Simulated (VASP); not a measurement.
**Mg4ZnSi3P8 (a cell with a defect): single point with PBEsol**

The system is Mg4ZnSi3P8 (a cell with a defect).

```
Mg Si Zn P
1.0
     5.73295   -0.00003   -0.00001
    -0.00003    5.73295   -0.00001
    -0.00001   -0.00001   10.08222
Mg Si Zn P
4 3 1 8
Cartesian
  0.0209 5.7052 10.0137
  0.0571 2.8898 2.5378
  2.9533 5.7075 7.5445
  2.9467 2.8892 5.0627
  0.0810 0.1338 5.1010
  2.9065 2.9014 0.1588
  0.0291 2.8768 7.5501
  2.8200 0.1048 2.6335
  1.6288 1.4683 1.3102
  1.1396 1.5298 6.2720
  4.1467 4.3758 1.2246
  4.1532 1.0790 3.7351
  1.4980 4.4692 3.8745
  1.4354 4.1779 8.7146
  4.5867 4.1606 6.1347
  4.2383 1.5779 8.8261
```

* Program: VASP 6.6.1
* Task: single point
* Functional: PBEsol
* Potentials or basis: VASP PAW PBE potentials, release 64 (Mg, Si, Zn, P)
* Cutoff: 520 eV
* k mesh: 2 × 2 × 2, shifted
* Occupations: fermi-dirac, width 0.05 eV
* Spin: no spin polarisation
* Dipole correction: no
* Charge: -2
* Further INCAR settings: ALGO = Normal; EDIFF = 1e-06; NBANDS = 50; NELECT = 74.0

| Item | Value |
| --- | --- |
| Largest force | 6.432 eV/Å |

Forces in eV/Å, atoms in the order of the input:
```
Mg   0.116  0.465  0.353
Mg  -0.783 -0.001  0.395
Mg  -0.116 -0.194 -1.012
Mg  -0.530 -0.864 -0.689
Si  -1.624 -2.112 -2.151
Si  -0.196 -0.013 -0.900
Si  -1.228  0.255  0.676
Zn  -2.117 -2.721 -2.388
P   -0.200  0.504 -1.022
P    1.890 -0.144  0.858
P   -0.423 -0.604  0.128
P    4.622  2.938  3.371
P   -1.198  0.686  0.530
P    0.569 -1.282  0.575
P    0.681  1.682  1.331
P    0.538  1.404 -0.056
```

Levels at points of the mesh, in eV from the Fermi level:
| k point | band 35 | band 36 | band 37 | band 38 | band 39 | band 40 |
| --- | --- | --- | --- | --- | --- | --- |
| (0.25, 0.25, 0.25) | -1.20 | -0.98 | -0.87 | 1.06 | 1.19 | 1.55 |

It took 110 s on 1 thread of Intel(R) Xeon(R) Processor (Emerald Rapids), on a shared host, peak memory 0.48 GiB.

Caveat: the k points lie up to 0.55 Å⁻¹ apart; the cell carries a net charge on a neutralising background, which shifts energy and pressure; the cell is charged against a uniform background, so pressure and absolute levels hang on convention; the PAW data sets were made with another functional, which shifts forces and pressure a little.
